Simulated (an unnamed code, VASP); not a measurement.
## Na2Cl: VASP beside the unnamed code

The input INCAR:

```
SYSTEM = Na2Cl
PREC = Accurate
ENCUT = 520
EDIFF = 1E-6
ISMEAR = 0
SIGMA = 0.1
LREAL = .FALSE.
LASPH = .TRUE.
NELM = 60
ALGO = Normal
ISIF = 2
LWAVE = .FALSE.
LCHARG = .FALSE.
GGA = PS
NBANDS = 30
```

KPOINTS

```
Automatic mesh
0
G
  8 8 4
  0 0 0
```

The input POSCAR:

```
Na2Cl
1.0
    3.6522090586      0.0711217600      0.0000000000
    0.0711217600      3.7331456215      0.0000000000
    0.0000000000      0.0000000000     12.8917735582
Na Cl
4 2
Direct
   -0.0138553947      0.0156471255      0.2225033111
   -0.0138553947      0.0156471255      0.7774966889
   -0.0225408335     -0.0260130003      0.5000000000
    0.4885664624      0.5025652272      0.0000000000
    0.5308425803      0.4960767610      0.3614566188
    0.5308425803      0.4960767610      0.6385433812
```

Input for the unnamed code:

```yaml
crystal:
  lattice:
    - [3.6522090586, 0.07112176, 0.0]
    - [0.07112176, 3.7331456215, 0.0]
    - [0.0, 0.0, 12.8917735582]
  atoms:
    - { symbol: Na, position: [-0.0138553947, 0.0156471255, 0.2225033111] }
    - { symbol: Na, position: [-0.0138553947, 0.0156471255, 0.7774966889] }
    - { symbol: Na, position: [-0.0225408335, -0.0260130003, 0.5] }
    - { symbol: Na, position: [0.4885664624, 0.5025652272, 0.0] }
    - { symbol: Cl, position: [0.5308425803, 0.496076761, 0.3614566188] }
    - { symbol: Cl, position: [0.5308425803, 0.496076761, 0.6385433812] }
basis:
  ecutwfc: 420
kpoints:
  mp_grid: { grid: [8, 8, 4] }
hamiltonian:
  xc: pbesol
scf:
  occupations: { method: gaussian, width: 0.1 }
output:
  forces: true
  stress: true
  eigenvalues: true
```

Alike in both runs: task single point; functional PBEsol; k mesh 8 × 8 × 4; occupations gaussian, width 0.1 eV; no spin polarisation.

|  | VASP | unnamed code |
| --- | --- | --- |
| version | VASP 6.6.1 | unnamed code |
| potentials or method | VASP PAW PBE potentials, release 64 (Na_pv, Cl) | scalar-relativistic, plane waves, PAW |
| plane-wave cutoff (eV) | 520 | 420 |
| valence electrons in the cell | 42 | 50 |

|  | VASP | unnamed code | unnamed code less VASP |
| --- | --- | --- | --- |
| gap on the k mesh at the Fermi level (eV) | none | none | - |
| pressure (GPa) | -1.8 | -1.8 | +0.01 |
| traceless stress, the component that is largest in VASP (GPa) | -0.70 | -0.70 | -0.001 |
| rms of the force components (eV/Å) | 0.107 | 0.108 | +0.0007 |

VASP's potentials were made for PBE, not for PBEsol. Atom by atom the forces differ by 0.001 eV/Å (rms over components). A gap of «none» marks a metal or a gap that the smearing closes. With one functional, cell and mesh, what is left measures potentials, basis and numerics. VASP's potentials hold 42 valence electrons a cell and the unnamed code's 50, so a difference there can come from the potentials and not from the codes.
